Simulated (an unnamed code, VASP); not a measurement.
**Two plane-wave programs on AlGa2N2**

```
Al Ga N
1.0
    -1.91289    1.91289    4.69980
     1.91289   -1.91289    4.69980
     1.91289    1.91289   -4.69980
Al Ga N
1 2 2
Direct
  0.00000 0.00000 0.00000
  0.75000 0.25000 0.50000
  0.25000 0.75000 0.50000
  0.38800 0.38800 0.00000
  0.61200 0.61200 0.00000
```

Change from the starting cell: species swapped into the LiCu2P2 type (I4/mmm, No. 139).

Alike in both runs: task single point; functional PBE; k mesh 6 × 6 × 6; occupations gaussian, width 0.1 eV; no spin polarisation.

|  | VASP | unnamed code |
| --- | --- | --- |
| version | VASP 6.6.1 | unnamed code |
| potentials or method | VASP PAW PBE potentials, release 64 (Al, Ga_d, N) | scalar-relativistic, plane waves, PAW |
| plane-wave cutoff (eV) | 520 | 420 |
| valence electrons in the cell | 39 | 39 |

```csv
,VASP,unnamed code,unnamed code less VASP
gap on the k mesh at the Fermi level (eV),none,none,-
pressure (GPa),-2.2,-2.4,-0.15
"traceless stress, the component that is largest in VASP (GPa)",1.07,1.15,+0.081
rms of the force components (eV/Å),0.727,0.740,+0.0122
```

Atom by atom the forces differ by 0.012 eV/Å (rms over components). A gap of «none» marks a metal or a gap that the smearing closes.

The k mesh is coarse, so the values compare programs but aren't converged.

Cost of the runs:

- unnamed code: 6.5 s of wall time on 1 thread of an Intel Xeon at 2.5 GHz (Skylake/Cascade Lake), started by `dft run input.yaml --threads 1 --pin off --max-ram 2560MiB --backend cpu --events-out ev --progress --plain --runs-dir out`.

Each run was timed once on a shared host, so it is rough. A time includes anything else that the run computed. The unnamed code was a development build.
